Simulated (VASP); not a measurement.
# B18SN17 (a cell with a defect) in VASP: further runs, part 2 of 2

VASP 6.6.1. Earlier steps stand in the parts before.

## 4. Single point, PBE

INCAR

```
SYSTEM = B18SN17
PREC = Accurate ; ENCUT = 520
EDIFF = 1E-6 ; ISMEAR = -1
SIGMA = 0.01 ; LREAL = Auto
LASPH = .True. ; NELM = 120
ALGO = Normal ; ISIF = 2
LWAVE = .False. ; LCHARG = .True.
GGA = PE ; LELF = .True.
LVHAR = .True. ; NBANDS = 96
NELECT = 144.0 ; GGA_COMPAT = .False.
```

KPOINTS

```
Automatic mesh
0
Gamma
  1 1 1
  0 0 0
```

POSCAR

```
B18SN17
1.0
    7.4650312844      0.0000000000      0.0000000000
   -3.7325156422      6.4649067324      0.0000000000
    0.0000000000      0.0000000000      6.4954828762
B N S
18 17 1
Direct
    0.1123697482      0.2211454470      0.2328106332
    0.2192471460      0.1100466915      0.7604715804
    0.1148889815      0.5564788419      0.2141832491
    0.2193620448      0.4437850185      0.7593139775
    0.1147861727      0.8882250386      0.2191064652
    0.2194184334      0.7770468592      0.7504647014
    0.4358556401      0.1990094820      0.2531234205
    0.5527014894      0.1102421801      0.7589986942
    0.4362145169      0.5669257028      0.2533342072
    0.5527434538      0.4437266061      0.7824522289
    0.4463251077      0.8879317761      0.2140566453
    0.5526746070      0.7771859597      0.7592293172
    0.7815487170      0.2213470863      0.2295079471
    0.8860970974      0.1104521079      0.7477936333
    0.8039587642      0.5670207516      0.2505960337
    0.8863835799      0.4438186944      0.7598968660
    0.7816817495      0.8904663508      0.2310192042
    0.8864566724      0.7772598329      0.7609210171
    0.1089712763      0.2211692978      0.7532504276
    0.2214573216      0.1081878261      0.2293976508
    0.1087434811      0.5544285788      0.7503767727
    0.2219319503      0.4441189097      0.2267610025
    0.1086484730      0.8877023898      0.7516095995
    0.2250299499      0.7778130229      0.2156662881
    0.4417272239      0.2206040990      0.7764272414
    0.5587548467      0.1087552819      0.2251401455
    0.4418338437      0.5547263221      0.7760352728
    0.4420707329      0.8878730110      0.7502667314
    0.5587932026      0.7808203586      0.2231684672
    0.7752459690      0.2213893621      0.7507908706
    0.8913669115      0.1115208132      0.2331282951
    0.7759500693      0.5547409744      0.7781886641
    0.8940575812      0.4440155929      0.2222491768
    0.7752540054      0.8875563460      0.7525203429
    0.8947117742      0.7815261352      0.2281685778
    0.5595447082      0.4448241178      0.3816721076
```

Potentials or basis: VASP PAW PBE potentials, release 64 (B, N, S).

Launch:

```console
> cat potpaw_PBE.64/B/POTCAR potpaw_PBE.64/N/POTCAR potpaw_PBE.64/S/POTCAR > POTCAR
> mpirun -np 1 vasp_gam > vasp.out
```

OUTCAR:

```text
SYSTEM = B18SN17
   PREC = Accurate
   ENCUT = 520
   EDIFF = 1E-6
   ISMEAR = -1
   LREAL = Auto
   LASPH = .True.
   NELM = 120
   ISIF = 2
   GGA = PE
   NELECT = 144.0

 ion  position               nearest neighbor table
   1  0.112  0.221  0.233-  31 1.43  20 1.44  22 1.44
   2  0.219  0.110  0.760-  19 1.43  23 1.44  25 1.44
   3  0.115  0.556  0.214-  22 1.42  33 1.43  24 1.43
   4  0.219  0.444  0.759-  21 1.43  19 1.44  27 1.44
   5  0.115  0.888  0.219-  20 1.42  35 1.42  24 1.43
   6  0.219  0.777  0.750-  23 1.43  21 1.44  28 1.44
[... 28 lines left out ...]
  35  0.895  0.782  0.228-  15 1.40   5 1.42  17 1.44
  36  0.560  0.445  0.382-   9 1.79  15 1.79   7 1.80
[... 330 lines left out ...]
  Total       25.6369026     24.6933734     10.1001305     -0.3474218     -0.0148602     -0.0752139
  in kB      131.0300172    126.2076466     51.6216913     -1.7756701     -0.0759506     -0.3844176
  external PRESSURE =     102.9531184 kB  Pullay stress =       0.0000000 kB

 VOLUME and BASIS-vectors are now :
 -----------------------------------------------------------------------------
  energy-cutoff  :      520.00
  volume of cell :      313.48
      direct lattice vectors                 reciprocal lattice vectors
     7.465031284  0.000000000  0.000000000     0.133957911  0.077340636  0.000000000
    -3.732515642  6.464906732  0.000000000     0.000000000  0.154681273  0.000000000
     0.000000000  0.000000000  6.495482876     0.000000000  0.000000000  0.153953142

 POSITION                                       TOTAL-FORCE (eV/Angst)
 -----------------------------------------------------------------------------------
      0.01341      1.42968      1.51222        -0.078727      0.147759     -0.033651
      1.22594      0.71144      4.93963         0.189781     -0.059615      0.026135
     -1.21942      3.59758      1.39122        -0.207706      0.219171     -0.060917
     -0.01889      2.86903      4.93211         0.227212     -0.122189      0.065518
     -2.45843      5.74229      1.42320         0.035030     -0.022793     -0.187544
     -1.26237      5.02354      4.87463         0.190171     -0.106070      0.026852
[... 28 lines left out ...]
      3.76199      5.05249      1.48207        -0.156433     -0.278388     -0.089929
      2.51671      2.87575      2.47914         0.012038     -0.022869      0.385961
 -----------------------------------------------------------------------------------
    total drift:                               -0.007502      0.002081      0.003452

  FREE ENERGIE OF THE ION-ELECTRON SYSTEM (eV)
  ---------------------------------------------------
  free  energy   TOTEN  =      -309.6014785698 eV

  energy  without entropy=     -309.6014785698  energy(sigma->0) =     -309.60147857
```

Wall time 75 s (1 thread of Intel Xeon 8481C, shared host); peak memory 0.37 GiB.

Results:

```yaml
Free_energy: -309.6015 eV
Largest_force: 0.520 eV/Å
```

Forces on the atoms (eV/Å):
```
B   -0.079  0.148 -0.034
B    0.190 -0.060  0.026
B   -0.208  0.219 -0.061
B    0.227 -0.122  0.066
B    0.035 -0.023 -0.188
B    0.190 -0.106  0.027
B   -0.099 -0.084  0.156
B    0.152 -0.061  0.039
B   -0.232  0.158 -0.001
B    0.179 -0.104 -0.180
B   -0.298  0.093 -0.053
B    0.214 -0.137  0.067
B   -0.287  0.154 -0.050
B    0.198 -0.115 -0.014
B    0.013  0.121  0.163
B    0.111 -0.090  0.034
B   -0.159  0.017 -0.029
B    0.111 -0.166  0.039
N   -0.188  0.128 -0.086
N    0.151  0.295 -0.046
N   -0.175  0.128 -0.017
N    0.439 -0.244 -0.004
N   -0.140  0.118 -0.018
N    0.117 -0.074 -0.102
N   -0.148  0.070  0.107
N    0.100  0.116 -0.083
N   -0.216  0.124  0.054
N   -0.185  0.089 -0.031
N    0.422 -0.301  0.047
N   -0.186  0.103 -0.039
N    0.260 -0.169 -0.087
N   -0.118  0.134  0.109
N   -0.086 -0.152 -0.035
N   -0.164  0.093 -0.074
N   -0.156 -0.278 -0.090
S    0.012 -0.023  0.386
```

Caveat: the k points lie up to 0.97 Å⁻¹ apart, too coarse for converged energies, forces and pressures; the cell carries a net charge on a neutralising background, which shifts energy and pressure; the cell is charged against a uniform background, so pressure and absolute levels hang on convention.
